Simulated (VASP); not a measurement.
Write the native input for VASP 6.6.1 that does the following.

```
Task                   : single point
Functional             : PBE
Dispersion             : D3(BJ)
Potentials or basis    : VASP PAW PBE potentials, release 64 (B, P)
Cutoff                 : 420 eV
k mesh                 : 9 × 9 × 1
Occupations            : gaussian, width 0.05 eV
Spin                   : no spin polarisation
Dipole correction      : yes
Further INCAR settings : ALGO = Normal; EDIFF = 1e-06; NBANDS = 16; NELMDL = -8
```

The structure of BP lies in POSCAR:

```
BP
1.0
    3.2059828993      0.0000000000      0.0000000000
   -1.6029914496      2.7764626349      0.0000000000
    0.0000000000      0.0000000000     17.5000000000
B P
2 2
Direct
    0.3333333333      0.6666666667      0.2569982943
    0.3333333333      0.8333333333      0.4823153670
    0.6666666667      0.3333333333      0.2571428571
    0.6666666667      0.5000000000      0.4821143704
```

This cell differs from its parent crystal: layers slid over each other, then relaxed in part.

The input as run:

INCAR

```
ALGO = Normal
DIPOL = 0.5 0.5 0.370
EDIFF = 1E-6
ENCUT = 420
GGA = PE
GGA_COMPAT = F
IDIPOL = 3
ISIF = 2
ISMEAR = 0
IVDW = 12
LASPH = T
LCHARG = F
LDIPOL = T
LREAL = F
LWAVE = F
NBANDS = 16
NELM = 120
NELMDL = -8
PREC = Accurate
SIGMA = 0.05
```

KPOINTS

```
k-points
0
Gamma
  9 9 1
```

Potentials or basis: VASP PAW PBE potentials, release 64 (B, P).

Launch:

```bash
$ cat potpaw_PBE.64/B/POTCAR potpaw_PBE.64/P/POTCAR > POTCAR
$ mpirun -np 1 vasp_std > vasp.out
```

It gave:

The largest force is 0.073 eV/Å and the band gap on the k mesh is 0.36 eV. The dispersion energy per atom is -0.167 eV.

Caveat: the cell differs from its parent crystal (layers slid over each other, then relaxed in part); semilocal functionals underestimate gaps, and a narrow one can read as zero.

Wall time 2.2 min on 1 thread of Intel Xeon 8481C, with other jobs on the host, peak memory 0.28 GiB.
